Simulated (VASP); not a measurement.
# Be (P6_3/mmc) in VASP: vibrations by perturbation theory with PBE

Aim: the vibrations by perturbation theory of Be with PBE.

All numbers are computed with VASP 6.6.1; they aren't measurements. Logs are shortened: lines on timing, memory, paths and dates and some standing lists are left out, and cuts for length are marked.

### Step 1. The cell of the first run

Symmetry: P6_3/mmc, No. 194, hexagonal system. Conventional cell: a = 2.270 Å, b = 2.270 Å, c = 3.570 Å, α = 90.00°, β = 90.00°, γ = 120.00°. Be (site symmetry -6m2) has 12 Be at 2.21 to 2.27 Å within 2.9 Å.

### Step 2. Vibrations by perturbation theory, PBE

The input, INCAR:

```
PREC = Accurate
ENCUT = 600
EDIFF = 1E-8
ISMEAR = -1
SIGMA = 0.1
LREAL = False
LASPH = True
NELM = 120
ALGO = Normal
ISIF = 2
LWAVE = False
LCHARG = False
GGA = PE
IBRION = 8
NSW = 1
GGA_COMPAT = False
```

The input, KPOINTS:

```
Automatic mesh
0
Gamma
  12 12 8
```

The input, POSCAR:

```
Be
1.0
    2.2700000000      0.0000000000      0.0000000000
   -1.1350000000      1.9658776666      0.0000000000
    0.0000000000      0.0000000000      3.5700000000
Be
2
Direct
    0.3333333333      0.6666666667      0.2500000000
    0.6666666667      0.3333333333      0.7500000000
```

Potentials or basis: VASP PAW PBE potentials, release 64 (Be).

Command:

```console
$ cat potpaw_PBE.64/Be/POTCAR > POTCAR
$ mpirun -np 1 vasp_std > vasp.out
```

OUTCAR:

```text
PREC = Accurate
   ENCUT = 600
   EDIFF = 1E-8
   ISMEAR = -1
   LREAL = False
   LASPH = True
   NELM = 120
   ISIF = 2
   GGA = PE
   IBRION = 8
   NSW = 1

 ion  position               nearest neighbor table
   1  0.333  0.667  0.250-   2 2.21   2 2.21   2 2.21   2 2.21   2 2.21   2 2.21
   2  0.667  0.333  0.750-   1 2.21   1 2.21   1 2.21   1 2.21   1 2.21   1 2.21

  LATTYP: Found a hexagonal cell.
 ALAT       =     2.2700000000
 C/A-ratio  =     1.5726872247

  Lattice vectors:

 A1 = (   2.2700000000,   0.0000000000,   0.0000000000)
 A2 = (  -1.1350000000,   1.9658776666,   0.0000000000)
 A3 = (   0.0000000000,   0.0000000000,   3.5700000000)

Analysis of symmetry for initial positions (statically):
=====================================================================
 Subroutine PRICEL returns:
 Original cell was already a primitive cell.

 Routine SETGRP: Setting up the symmetry group for a
 hexagonal supercell.

 Subroutine GETGRP returns: Found 24 space group operations
 (whereof 12 operations were pure point group operations)
 out of a pool of 24 trial point group operations.

The static configuration has the point symmetry D_3d.
 The point group associated with its full space group is D_6h.

Analysis of symmetry for dynamics (positions and initial velocities):
=====================================================================
 Subroutine PRICEL returns:
 Original cell was already a primitive cell.

 Routine SETGRP: Setting up the symmetry group for a
 hexagonal supercell.

 Subroutine GETGRP returns: Found 24 space group operations
 (whereof 12 operations were pure point group operations)
 out of a pool of 24 trial point group operations.

The dynamic configuration has the point symmetry D_3d.
 The point group associated with its full space group is D_6h.

 Subroutine INISYM returns: Found 24 space group operations
 (whereof 12 operations are pure point group operations),
 and found     1 'primitive' translations

----------------------------------------------------------------------------------------

                                     Primitive cell

  volume of cell :      15.9313

  direct lattice vectors                    reciprocal lattice vectors
     2.270000000  0.000000000  0.000000000     0.440528634  0.254339326  0.000000000
    -1.135000000  1.965877667  0.000000000     0.000000000  0.508678651  0.000000000
     0.000000000  0.000000000  3.570000000     0.000000000  0.000000000  0.280112045

  length of vectors
     2.270000000  2.270000000  3.570000000     0.508678651  0.508678651  0.280112045

  position of ions in fractional coordinates (direct lattice)
     0.333333333  0.666666667  0.250000000
     0.666666667  0.333333333  0.750000000

  ion indices of the primitive-cell ions
   primitive index   ion index
                 1           1
                 2           2

----------------------------------------------------------------------------------------

 KPOINTS: Automatic mesh

Automatic generation of k-mesh.
 Grid dimensions read from file:
 generate k-points for:   12   12    8

 Generating k-lattice:

  Cartesian coordinates                     Fractional coordinates (reciprocal lattice)
     0.036710720  0.021194944  0.000000000     0.083333333  0.000000000  0.000000000
     0.000000000  0.042389888  0.000000000     0.000000000  0.083333333  0.000000000
     0.000000000  0.000000000  0.035014006     0.000000000  0.000000000  0.125000000

  Length of vectors
[... 83 lines left out ...]
   IVDW    =     0    specifies the selected vdW correction
   LEPSILON=     F    determine dielectric tensor
   LRPA    =     F    only Hartree local field effects (RPA)
 non-spin polarized calculation
  energy-cutoff  :      600.00
  volume of cell :       15.93
 maximum number of plane-waves:       548
   NGX =  9   NGY =  9   NGZ = 15

--------------------------------------- Ionic step        1  -------------------------------------------

 number of electron       4.0000000 magnetization

 Free energy of the ion-electron system (eV)
  ---------------------------------------------------
  ext. energy  EPLUGINS =         0.00000000
  ---------------------------------------------------
  free energy    TOTEN  =        -7.54561578 eV

  energy without entropy =       -7.54333079  energy(sigma->0) =       -7.54447329

 E-fermi :   7.2563     XC(G=0): -10.5810

 val. band max:        6.8295415955   @ k =   0.2500   0.2500   0.1250
 cond. band min:       7.3266259674   @ k =   0.3333   0.3333   0.5000
 fundamental gap:      0.4970843719
 Fermi energy:         7.2562991355

 k-point     1 :       0.0000    0.0000    0.0000
  band No.  band energies     occupation
      1      -4.3463      2.00000
      2       2.5608      2.00000
      3       8.0717      0.00058
      4      22.8407      0.00000
      5      22.8407      0.00000
      6      25.6796      0.00000
[... 199 lines left out ...]
 k-point    24 :       0.3333   -0.0000    0.1250
  band No.  band energies     occupation
      1      -1.0334      2.00000
      2       5.2286      2.00000
      3       8.8269      0.00000
      4      13.5701      0.00000
      5      17.4308      0.00000
      6      17.9268      0.00000

 [... further k-points ...]

------------------------ aborting loop because EDIFF is reached ----------------------------------------

  FORCE on cell =-STRESS in cart. coord.  units (eV):
  Direction    XX          YY          ZZ          XY          YZ          ZX
  --------------------------------------------------------------------------------------
  -------------------------------------------------------------------------------------
  Total       -0.0905483     -0.0905483     -0.0534826     -0.0000000      0.0000000      0.0000000
  in kB       -9.1062666     -9.1062666     -5.3786409     -0.0000000      0.0000000      0.0000000
  external PRESSURE =      -7.8637247 kB  Pullay stress =       0.0000000 kB

 VOLUME and BASIS-vectors are now :
 -----------------------------------------------------------------------------
  energy-cutoff  :      600.00
  volume of cell :       15.93
      direct lattice vectors                 reciprocal lattice vectors
     2.270000000  0.000000000  0.000000000     0.440528634  0.254339326  0.000000000
    -1.135000000  1.965877667  0.000000000     0.000000000  0.508678651  0.000000000
     0.000000000  0.000000000  3.570000000     0.000000000  0.000000000  0.280112045

 POSITION                                       TOTAL-FORCE (eV/Angst)
 -----------------------------------------------------------------------------------
     -0.00000      1.31059      0.89250         0.000000      0.000000      0.000000
      1.13500      0.65529      2.67750        -0.000000     -0.000000      0.000000
 -----------------------------------------------------------------------------------
    total drift:                                0.000000     -0.000000      0.000000

  FREE ENERGIE OF THE ION-ELECTRON SYSTEM (eV)
  ---------------------------------------------------
  free  energy   TOTEN  =        -7.5456157846 eV

  energy  without entropy=       -7.5433307890  energy(sigma->0) =       -7.54447329

[... ionic steps 2 to 3 ...]

--------------------------------------- Ionic step        4  -------------------------------------------

------------------------ aborting loop because EDIFF is reached ----------------------------------------

[... ionic steps 5 to 5 ...]

--------------------------------------- Ionic step        6  -------------------------------------------

 Free energy of the ion-electron system (eV)
  ---------------------------------------------------
  ---------------------------------------------------
  free energy    TOTEN  =        -0.01469400 eV

  energy without entropy =       -0.01469400

------------------------ aborting loop because EDIFF is reached ----------------------------------------

 INTERNAL STRAIN TENSOR  FOR ION    1  DIRECTION 3   (eV/Angst):
 -----------------------------------------------------------------------------
     0.00411  0.00000  0.00000
    -0.00000  0.00411  0.00000
     0.00000  0.00000 -0.00801

 INTERNAL STRAIN TENSOR FOR ION    2 for displacements in x,y,z  (eV/Angst):
          X           Y           Z          XY          YZ          ZX
  --------------------------------------------------------------------------------
  x     0.00000    -0.00000     0.00000     1.98905     0.00000     0.00000
  y     1.98905    -1.98905    -0.00000     0.00000     0.00000     0.00000
  z     0.00000     0.00000    -0.00000     0.00000     0.00000     0.00000

 SECOND DERIVATIVES (NOT SYMMETRIZED)
 ------------------------------------
               1X          1Y          1Z          2X          2Y          2Z
  1X    -3.656638    0.000000    0.000000    3.656638    0.000000    0.000000
  1Y     0.000000   -3.656638    0.000000    0.000000    3.656638    0.000000
  1Z     0.000000    0.000000   -7.619708    0.000000    0.000000    7.619708
  2X     3.656638    0.000000    0.000000   -3.656638    0.000000    0.000000
  2Y     0.000000    3.656638    0.000000    0.000000   -3.656638    0.000000
  2Z     0.000000    0.000000    7.619708    0.000000    0.000000   -7.619708

 Eigenvectors and eigenvalues of the dynamical matrix
 ----------------------------------------------------

   1 f  =   20.328260 THz   127.726225 2PiTHz  678.077769 cm-1    84.070891 meV
             X         Y         Z           dx          dy          dz
     -0.000000  1.310585  0.892500     0.000000    0.000000   -0.707107
      1.135000  0.655293  2.677500     0.000000    0.000000    0.707107
[... 16 lines left out ...]
   5 f  =    0.000000 THz     0.000000 2PiTHz    0.000000 cm-1     0.000000 meV
             X         Y         Z           dx          dy          dz
     -0.000000  1.310585  0.892500     0.000000    0.000000    0.707107
      1.135000  0.655293  2.677500     0.000000    0.000000    0.707107

   6 f/i=    0.000000 THz     0.000000 2PiTHz    0.000002 cm-1     0.000000 meV
             X         Y         Z           dx          dy          dz
     -0.000000  1.310585  0.892500     0.139771   -0.693155    0.000000
      1.135000  0.655293  2.677500     0.139771   -0.693155    0.000000

--------------------------------------------------------------------------------------------------------

 ELASTIC MODULI CONTR FROM IONIC RELAXATION (kBar)
 Direction    XX          YY          ZZ          XY          YZ          ZX
 --------------------------------------------------------------------------------
 XX        -108.8102    108.8102      0.0000     -0.0000      0.0000      0.0000
 YY         108.8102   -108.8102     -0.0000      0.0000      0.0000      0.0000
 ZZ           0.0000     -0.0000     -0.0000     -0.0000      0.0000      0.0000
 XY          -0.0000      0.0000     -0.0000   -108.8102      0.0000      0.0000
 YZ           0.0000      0.0000      0.0000      0.0000      0.0000      0.0000
 ZX           0.0000      0.0000      0.0000      0.0000      0.0000      0.0000
 --------------------------------------------------------------------------------
```

It took 68 s on 1 thread of Intel Xeon (Emerald Rapids), shared host; peak memory 0.2 GiB.

Results:

```yaml
Highest_phonon_frequency_at_Γ: 678 cm⁻¹
```

Phonon frequencies in cm⁻¹ (negative: imaginary):
```csv
q point,frequencies
"(0.000, 0.000, 0.000)",0 0 0 470 470 678
```
